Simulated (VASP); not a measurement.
# CdTeS4 (F-43m) in VASP: further runs, part 2 of 2

VASP 6.6.1. Earlier steps stand in the parts before.

## 4. Relaxation of cell and atoms, PBE

This run uses another cell than the first one, of 23.15 Å³/atom.

INCAR reads:

```
SYSTEM = CdTeS4
PREC = Accurate ; ENCUT = 600
EDIFF = 1E-6 ; ISMEAR = 0
SIGMA = 0.1 ; LREAL = .FALSE.
LASPH = .TRUE. ; NELM = 60
ALGO = Normal ; ISIF = 3
LWAVE = .FALSE. ; LCHARG = .FALSE.
GGA = PE ; IBRION = 2
NSW = 90 ; EDIFFG = -0.04
```

KPOINTS reads:

```
Automatic mesh
0
G
  4 4 4
  0 0 0
```

POSCAR reads:

```
CdTeS4
1.0
    0.0000000000      4.1103442400      4.1103442400
    4.1103442400      0.0000000000      4.1103442400
    4.1103442400      4.1103442400      0.0000000000
Cd Te S
1 1 4
Direct
    0.7500000000      0.7500000000      0.7500000000
    0.0000000000      0.0000000000      0.0000000000
    0.3750000000      0.3750000000      0.8750000000
    0.3750000000      0.8750000000      0.3750000000
    0.8750000000      0.3750000000      0.3750000000
    0.3750000000      0.3750000000      0.3750000000
```

Potentials or basis: VASP PAW PBE potentials, release 64 (Cd, Te, S).

The run is started by

```sh
$ cat potpaw_PBE.64/Cd/POTCAR potpaw_PBE.64/Te/POTCAR potpaw_PBE.64/S/POTCAR > POTCAR
$ mpirun -np 1 vasp_std > vasp.out
```

OUTCAR:

```text
SYSTEM = CdTeS4
   PREC = Accurate
   ENCUT = 600
   EDIFF = 1E-6
   ISMEAR = 0
   LREAL = .FALSE.
   LASPH = .TRUE.
   NELM = 60
   ISIF = 3
   GGA = PE
   IBRION = 2
   NSW = 90
   EDIFFG = -0.04

 ion  position               nearest neighbor table
   1  0.750  0.750  0.750-   2 3.56   2 3.56   2 3.56   2 3.56
   2  0.000  0.000  0.000-   1 3.56   1 3.56   1 3.56   1 3.56
   3  0.375  0.375  0.875-
   4  0.375  0.875  0.375-
   5  0.875  0.375  0.375-
   6  0.375  0.375  0.375-

  LATTYP: Found a face centered cubic cell.
 ALAT       =     8.2206884800

  Lattice vectors:

 A1 = (   0.0000000000,   4.1103442400,   4.1103442400)
 A2 = (   4.1103442400,   0.0000000000,   4.1103442400)
 A3 = (   4.1103442400,   4.1103442400,   0.0000000000)

Analysis of symmetry for initial positions (statically):
[... 513 lines left out ...]
  energy  without entropy=      -14.9888006348  energy(sigma->0) =      -15.00899003

[... ionic steps 4 to 16 ...]

--------------------------------------- Ionic step       17  -------------------------------------------

 number of electron      41.9999999 magnetization

------------------------ aborting loop because EDIFF is reached ----------------------------------------
[... 75 lines left out ...]
--------------------------------------- Ionic step       19  -------------------------------------------

 number of electron      42.0000004 magnetization

 Free energy of the ion-electron system (eV)
  ---------------------------------------------------
  ext. energy  EPLUGINS =         0.00000000
  ---------------------------------------------------
  free energy    TOTEN  =       -15.21315305 eV

  energy without entropy =      -15.19340570  energy(sigma->0) =      -15.20327938

 E-fermi :   5.4761     XC(G=0): -10.1932

 val. band max:        5.4417696822   @ k =   0.5000   0.0000   0.0000
 cond. band min:       5.5736787863   @ k =  -0.2500   0.2500   0.0000
 fundamental gap:      0.1319091041
 Fermi energy:         5.4760768494

 k-point     1 :       0.0000    0.0000    0.0000
  band No.  band energies     occupation
      1     -11.1156      2.00000
      2      -6.5793      2.00000
      3      -6.5793      2.00000
      4      -6.5793      2.00000
      5      -5.2924      2.00000
      6      -2.8397      2.00000
[... 246 lines left out ...]
  FREE ENERGIE OF THE ION-ELECTRON SYSTEM (eV)
  ---------------------------------------------------
  free  energy   TOTEN  =       -15.2131530515 eV

  energy  without entropy=      -15.1934056992  energy(sigma->0) =      -15.20327938

 reached required accuracy - stopping structural energy minimisation
```

OSZICAR:

```text
N       E                     dE             d eps       ncg     rms          rms(c)
DAV:   1     0.263700868141E+03    0.26370E+03   -0.20526E+04   400   0.165E+03
DAV:   2     0.335618342266E+01   -0.26034E+03   -0.25741E+03   519   0.302E+02
DAV:   3    -0.147844751875E+02   -0.18141E+02   -0.17864E+02   442   0.789E+01
[... 187 lines left out ...]
DAV:   6    -0.152131534823E+02    0.15319E-03   -0.14255E-03   436   0.231E-01    0.168E-01
DAV:   7    -0.152131544658E+02   -0.98350E-06   -0.10853E-04   468   0.812E-02    0.132E-01
DAV:   8    -0.152131543739E+02    0.91888E-07   -0.15508E-05   481   0.233E-02    0.534E-02
DAV:   9    -0.152131531042E+02    0.12698E-05   -0.82852E-06   411   0.174E-02    0.112E-02
DAV:  10    -0.152131530515E+02    0.52642E-07   -0.36460E-07   200   0.345E-03
  19 F= -.15213153E+02 E0= -.15203279E+02  d E =-.563373E-01
```

CONTCAR:

```text
CdTeS4
   1.00000000000000
    -0.0000000000000002    4.0006271992419267    4.0006271992419258
     4.0006271992419258    0.0000000000000005    4.0006271992419258
     4.0006271992419258    4.0006271992419258   -0.0000000000000001
  Cd              Te              S
     1     1     4
Direct
     0.7500000000000000    0.7500000000000000    0.7500000000000000
     0.0000000000000000    0.0000000000000000    0.0000000000000000
     0.3924919857451474    0.3924919857451474    0.8225240427645576
     0.3924919857451474    0.8225240427645576    0.3924919857451474
     0.8225240427645576    0.3924919857451474    0.3924919857451474
     0.3924919857451474    0.3924919857451474    0.3924919857451474

  0.00000000E+00  0.00000000E+00  0.00000000E+00
  0.00000000E+00  0.00000000E+00  0.00000000E+00
  0.00000000E+00  0.00000000E+00  0.00000000E+00
  0.00000000E+00  0.00000000E+00  0.00000000E+00
  0.00000000E+00  0.00000000E+00  0.00000000E+00
  0.00000000E+00  0.00000000E+00  0.00000000E+00
```

Run time: 5 min. Hardware: 1 thread of Intel Xeon 6975P-C (Granite Rapids), shared host; peak memory 0.39 GiB.

What came out:

```
Free energy                           : -15.2132 eV
Relaxed volume                        : 21.34 Å³/atom
Relaxed cell                          : a = 5.658 Å, b = 5.658 Å, c = 5.658 Å, α = 60.00°, β = 60.00°, γ = 60.00°
Space group after relaxing (to 0.1 Å) : F-43m (No. 216)
Energy gained by relaxing             : 103.2 meV/atom
Ionic steps                           : 19
Pressure after relaxing               : -0.2 GPa
Band gap on the k mesh                : zero (bands 21 and 22 overlap by 0.95 eV)
```

Step by step:
```
step  energy change (eV)  largest force (eV/Å)  pressure (GPa)  volume (Å³)
   1              0.0000                0.0584           -6.39       138.89
   2             -0.4328                0.1155           -0.62       121.14
   3             -0.4354                0.1207           -0.01       119.90
   4             -0.4352                0.1220            0.17       119.54
   5             -0.4382                0.1309            0.18       119.50
   6             -0.4485                0.1542            0.25       119.38
   7             -0.4721                0.1799            0.55       119.13
   8             -0.5434                0.1945            1.72       118.65
   9             -0.2888                1.4220            7.32       117.68
  10             -0.5517                0.1226            2.06       118.55
  11             -0.5554                0.0172            2.57       118.42
  12             -0.5562                0.0106            2.58       118.46
  13             -0.5584                0.0115            2.62       118.59
  14             -0.5616                0.0583            2.70       118.86
  15             -0.5630                0.1697            2.94       119.39
  16             -0.5689                0.1630            2.77       119.78
  17             -0.5844                0.1438            2.28       120.94
  18             -0.6068                0.1045            1.37       123.28
  19             -0.6193                0.0342           -0.17       128.06
```

Final structure:
```xyz
6
Lattice="0.0000 4.0006 4.0006 4.0006 0.0000 4.0006 4.0006 4.0006 0.0000" Properties=species:S:1:pos:R:3 pbc="T T T"
Cd    6.0009    6.0009    6.0009
Te    0.0000    0.0000    0.0000
S     4.8608    4.8608    3.1404
S     4.8608    3.1404    4.8608
S     3.1404    4.8608    4.8608
S     3.1404    3.1404    3.1404
```

Levels at points of the mesh, in eV from the Fermi level:
```csv
k point,band 19,band 20,band 21,band 22,band 23,band 24
"(0.00, 0.00, 0.00)",-1.73,-1.30,0.75,0.75,0.75,1.63
"(0.50, 0.00, 0.00)",-1.38,-0.53,-0.03,-0.03,0.79,0.97
"(0.50, 0.50, 0.00)",-2.48,-0.89,0.43,0.44,0.44,1.10
```

Caveat: spin-orbit coupling is left out, which moves the levels of the heavy elements.

## 5. Single point, PBE

This run uses another cell than the first one, of 20.00 Å³/atom.

INCAR reads:

```
ALGO     = Normal         # electronic algorithm
EDIFF    = 1E-7           # SCF threshold, eV
ENCUT    = 520            # plane-wave cutoff, eV
GGA      = PE             # functional
ISIF     = 2              # what is computed and relaxed
ISMEAR   = 0              # smearing method
LASPH    = T              # aspherical terms in the spheres
LCHARG   = T              # write CHGCAR
LELF     = T              # ELF
LREAL    = F              # projectors in reciprocal space
LVHAR    = T            
LWAVE    = F              # write WAVECAR
NBANDS   = 30             # bands
NELM     = 60             # most SCF steps
PREC     = Accurate       # precision mode
SIGMA    = 0.1            # smearing width, eV
```

KPOINTS reads:

```
k-points
0
Gamma
  8 8 8
```

POSCAR reads:

```
CdTeS4
1.0
    0.0000000000      3.9148465317      3.9148465317
    3.9148465317      0.0000000000      3.9148465317
    3.9148465317      3.9148465317      0.0000000000
Cd Te S
1 1 4
Direct
    0.2500000000      0.2500000000      0.2500000000
    0.0000000000      0.0000000000      0.0000000000
    0.6157745741      0.6157745741      0.6157745741
    0.1526762776      0.6157745741      0.6157745741
    0.6157745741      0.6157745741      0.1526762776
    0.6157745741      0.1526762776      0.6157745741
```

The run is started by

```sh
$ cat potpaw_PBE.64/Cd/POTCAR potpaw_PBE.64/Te/POTCAR potpaw_PBE.64/S/POTCAR > POTCAR
$ mpirun -np 1 vasp_std > vasp.out
```

It took 72 s on 1 thread of Intel Xeon 6975P-C (Granite Rapids), shared host; peak memory 0.3 GiB.

The run converged. Its results:

```
Free energy            : -15.3897 eV
Pressure               : 0.0 GPa
Largest force          : 0.019 eV/Å
Band gap on the k mesh : zero (bands 21 and 22 overlap by 1.04 eV)
```

Forces on the atoms (eV/Å):
```
Cd   0.000  0.000  0.000
Te   0.000  0.000  0.000
S   -0.011 -0.011 -0.011
S   -0.011  0.011  0.011
S    0.011  0.011 -0.011
S    0.011 -0.011  0.011
```

Levels at points of the mesh, in eV from the Fermi level:
```
           k point  band 17  band 18  band 19  band 20  band 21  band 22  band 23  band 24  band 25  band 26
(0.00, 0.00, 0.00)    -1.84    -1.84    -1.84    -1.24     0.79     0.79     0.79     1.82     1.82     1.82
(0.50, 0.00, 0.00)    -2.68    -1.91    -1.91    -0.76     0.24     0.24     0.77     0.84     1.86     1.86
(0.50, 0.50, 0.00)    -2.80    -2.48    -2.48    -1.39     0.07     0.39     0.39     1.12     1.68     1.68
```

Caveat: spin-orbit coupling is left out, which moves the levels of the heavy elements.

## 6. Relaxation of cell and atoms, PBE

INCAR reads:

```
SYSTEM = CdTeS4
PREC = Accurate
ENCUT = 600
EDIFF = 1E-7
ISMEAR = 0
SIGMA = 0.1
LREAL = .FALSE.
LASPH = .TRUE.
NELM = 100
ALGO = Normal
ISIF = 3
LWAVE = .FALSE.
LCHARG = .FALSE.
GGA = PE
IBRION = 2
NSW = 100
EDIFFG = -0.01
```

KPOINTS reads:

```
regular mesh
0
G
  8 8 8
  0 0 0
```

POSCAR reads:

```
CdTeS4
1.0
    0.0000000000      3.9911370685      3.9911370685
    3.9911370685      0.0000000000      3.9911370685
    3.9911370685      3.9911370685      0.0000000000
Cd Te S
1 1 4
Direct
    0.2500000000      0.2500000000      0.2500000000
    0.0000000000      0.0000000000      0.0000000000
    0.6091001507      0.6091001507      0.6091001507
    0.1726995479      0.6091001507      0.6091001507
    0.6091001507      0.6091001507      0.1726995479
    0.6091001507      0.1726995479      0.6091001507
```

Potentials or basis: VASP PAW PBE potentials, release 64 (Cd, Te, S).

The run is started by

```sh
$ cat potpaw_PBE.64/Cd/POTCAR potpaw_PBE.64/Te/POTCAR potpaw_PBE.64/S/POTCAR > POTCAR
$ mpirun -np 1 vasp_std > vasp.out
```

It took 9.2 min on 1 thread of Intel Xeon 6975P-C (Granite Rapids), shared host; peak memory 0.43 GiB.

Results (log left out):

* Free energy: -15.3915 eV
* Relaxed volume: 20.08 Å³/atom
* Relaxed cell: a = 5.544 Å, b = 5.544 Å, c = 5.544 Å, α = 60.00°, β = 60.00°, γ = 60.00°
* Space group after relaxing (to 0.1 Å): F-43m (No. 216)
* Energy gained by relaxing: 6.4 meV/atom
* Ionic steps: 9
* Pressure after relaxing: 0.0 GPa
* Largest force after relaxing: 0.007 eV/Å
* Band gap on the k mesh: zero (bands 21 and 22 overlap by 1.05 eV)

Forces on the atoms (eV/Å):
```
Cd   0.000  0.000  0.000
Te   0.000  0.000  0.000
S    0.004  0.004  0.004
S    0.004 -0.004 -0.004
S   -0.004 -0.004  0.004
S   -0.004  0.004 -0.004
```

The path:
| step | energy change (eV) | largest force (eV/Å) | pressure (GPa) | volume (Å³) |
| --- | --- | --- | --- | --- |
| 1 | 0.0000 | 0.1137 | -0.97 | 127.15 |
| 2 | -0.0117 | 0.1852 | -0.15 | 124.79 |
| 3 | -0.0134 | 0.2244 | 0.33 | 123.52 |
| 4 | -0.0230 | 0.1616 | 0.26 | 122.77 |
| 5 | -0.0359 | 0.0644 | 0.22 | 120.90 |
| 6 | -0.0249 | 0.0509 | 0.89 | 117.22 |
| 7 | -0.0378 | 0.0259 | 0.31 | 119.86 |
| 8 | -0.0376 | 0.0141 | -0.34 | 121.19 |
| 9 | -0.0384 | 0.0069 | 0.00 | 120.48 |

Final structure:
```yaml
crystal:
  lattice:
    - [0.00000, 3.92012, 3.92012]
    - [3.92012, 0.00000, 3.92012]
    - [3.92012, 3.92012, 0.00000]
  atoms:
    - { symbol: Cd, position: [0.25000, 0.25000, 0.25000] }
    - { symbol: Te, position: [0.00000, 0.00000, 0.00000] }
    - { symbol: S, position: [0.61484, 0.61484, 0.61484] }
    - { symbol: S, position: [0.15549, 0.61484, 0.61484] }
    - { symbol: S, position: [0.61484, 0.61484, 0.15549] }
    - { symbol: S, position: [0.61484, 0.15549, 0.61484] }
```

Levels at points of the mesh, in eV from the Fermi level:
```tsv
k point	band 19	band 20	band 21	band 22	band 23	band 24
(0.00, 0.00, 0.00)	-1.85	-1.26	0.78	0.78	0.78	1.80
(0.50, 0.00, 0.00)	-1.86	-0.73	0.21	0.21	0.78	0.83
(0.50, 0.50, 0.00)	-2.50	-1.34	0.11	0.38	0.38	1.11
```

Caveat: spin-orbit coupling is left out, which moves the levels of the heavy elements.

## 7. The runs side by side

| task | cell | k mesh | cutoff (eV) | gap on the mesh (eV) | pressure (GPa) | relaxed volume (Å³/atom) | largest force (eV/Å) |
| --- | --- | --- | --- | --- | --- | --- | --- |
| single point | a = 5.644 Å, angles 60.0°, 6 atoms, atomic positions A | 4 × 4 × 4 | 520 | none | -0.5 | - | 0.11 |
| single point | a = 5.813 Å, angles 60.0°, 6 atoms, atomic positions B | 4 × 4 × 4 | 520 | none | -6.4 | - | - |
| relaxation of cell and atoms | relaxed from a = 5.813 Å, angles 60.0°, 6 atoms, atomic positions B | 4 × 4 × 4 | 600 | none | -0.2 | 21.34 | - |
| single point | a = 5.536 Å, angles 60.0°, 6 atoms, atomic positions C | 8 × 8 × 8 | 520 | none | 0.0 | - | 0.02 |
| relaxation of cell and atoms | relaxed from a = 5.644 Å, angles 60.0°, 6 atoms, atomic positions A | 8 × 8 × 8 | 600 | none | 0.0 | 20.08 | 0.01 |

Alike in all rows: level PBE; potentials or basis VASP PAW PBE potentials, release 64 (Cd, Te, S); no spin polarisation; smearing gaussian 0.1 eV.

Caveats: spin-orbit coupling is left out, which moves the levels of the heavy elements; the cell stands under tension (at least some runs); semilocal functionals underestimate gaps, and a narrow one can read as zero (at least some runs).

Total energies depend on the potentials used, so only differences within one code and one set of settings carry meaning.

The gap in the log of VASP goes by the Fermi energy; the results here count the filled bands.